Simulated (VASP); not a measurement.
Al6O:

```
CELL_PARAMETERS angstrom
-2.95797 2.95797 2.95797
2.95797 -2.95797 2.95797
2.95797 2.95797 -2.95797
ATOMIC_POSITIONS crystal
Al 0.50000 0.71163 0.21163
Al 0.50000 0.28837 0.78837
Al 0.21163 0.50000 0.71163
Al 0.78837 0.50000 0.28837
Al 0.71163 0.21163 0.50000
Al 0.28837 0.78837 0.50000
O 0.00000 0.00000 0.00000
```

The cell was generated, and may not be a known phase.

| Quantity | Value |
| --- | --- |
| Program | VASP 6.6.1 |
| Task | relaxation of cell and atoms |
| Functional | PBE |
| Potentials or basis | VASP PAW PBE potentials, release 64 (Al, O) |
| Cutoff | 600 eV |
| k mesh | 4 × 4 × 4 |
| Occupations | gaussian, width 0.2 eV |
| Spin | no spin polarisation |

At the start: pressure 66.0 GPa; volume 14.79 Å³/atom.

Question: How do energy, volume and symmetry change on relaxing?

Answer: Over 7 steps the energy falls by 1564.7 meV/atom and the volume is 25.17 Å³/atom (+70.2 %); space group Im-3 (No. 204, to 0.1 Å) before and after.

Step by step:
| step | energy change (eV) | largest force (eV/Å) | pressure (GPa) | volume (Å³) |
| --- | --- | --- | --- | --- |
| 1 | 0.0000 | 2.3254 | 66.03 | 103.52 |
| 2 | -9.8484 | 0.1278 | -6.06 | 224.34 |
| 3 | -10.7956 | 0.4971 | 0.53 | 177.36 |
| 4 | -10.8064 | 0.4416 | -0.52 | 181.88 |
| 5 | -10.8057 | 0.4640 | -0.10 | 180.02 |
| 6 | -10.8597 | 0.4010 | -0.04 | 179.06 |
| 7 | -10.9532 | 0.0786 | 0.32 | 176.19 |

Final structure:
```
Al O
1.0
    -3.53164    3.53164    3.53164
     3.53164   -3.53164    3.53164
     3.53164    3.53164   -3.53164
Al O
6 1
Direct
  0.50000 0.68561 0.18561
  0.50000 0.31439 0.81439
  0.18561 0.50000 0.68561
  0.81439 0.50000 0.31439
  0.68561 0.18561 0.50000
  0.31439 0.81439 0.50000
  0.00000 0.00000 0.00000
```

Caveat: the k points lie up to 0.31 Å⁻¹ apart in the final cell, too coarse for converged energies and pressures of a metal; the volume moved by over 15 % at a fixed basis, so the end points are rough; the highest band is partly filled, so the run has too few bands; the relaxation stopped at a loose force limit of 0.08 eV/Å, so its end isn't a converged minimum.

Timing: the PBE cell relaxation behind this (7 atoms in its input) took 4.8 min of wall time on one MPI rank of Intel Xeon 8481C. The command was `mpirun -np 1 vasp_std > vasp.out`. The host was shared with other jobs, which can slow a run.
